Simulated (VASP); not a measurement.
In:

```
In
1.0
     3.33548    0.00000    0.00000
    -1.66774    2.88861    0.00000
     0.00000    0.00000    5.50914
In
2
Direct
  0.33333 0.66667 0.25000
  0.66667 0.33333 0.75000
```

This isn't the form of In at room conditions, which is tetragonal.

| Quantity | Value |
| --- | --- |
| Program | VASP 6.6.1 |
| Task | relaxation of cell and atoms |
| Functional | PBEsol |
| Potentials or basis | VASP PAW PBE potentials, release 64 (In_d) |
| Cutoff | 600 eV |
| k mesh | 15 × 15 × 8 |
| Occupations | gaussian, width 0.1 eV |
| Spin | no spin polarisation |

At the start: pressure -1.1 GPa; volume 26.54 Å³/atom.

Q: How do energy, volume and symmetry change on relaxing?

A: Over 6 steps the energy falls by 3.2 meV/atom and the volume is 25.76 Å³/atom (-2.9 %); space group P6_3/mmc (No. 194, to 0.1 Å) before and after.

The path:
```tsv
step	energy change (eV)	largest force (eV/Å)	pressure (GPa)	volume (Å³)
1	0.0000	0.0000	-1.12	53.08
2	-0.0063	0.0000	0.02	51.67
3	-0.0063	0.0000	-0.15	51.68
4	-0.0064	0.0000	-0.09	51.66
5	-0.0064	0.0000	-0.09	51.61
6	-0.0065	0.0000	-0.01	51.52
```

Final structure:
```
In
1.0
     3.31114    0.00000    0.00000
    -1.65557    2.86753    0.00000
     0.00000    0.00000    5.42572
In
2
Direct
  0.33333 0.66667 0.25000
  0.66667 0.33333 0.75000
```

Caveat: the PAW data sets were made with another functional, which shifts forces and pressure a little.

The PBEsol cell relaxation behind this (2 atoms in its input) took 3.9 min of wall time on one MPI rank of Intel Xeon 6975P-C (Granite Rapids). Launch command: `mpirun -np 1 vasp_std > vasp.out`. The host was shared, so the time is rough.
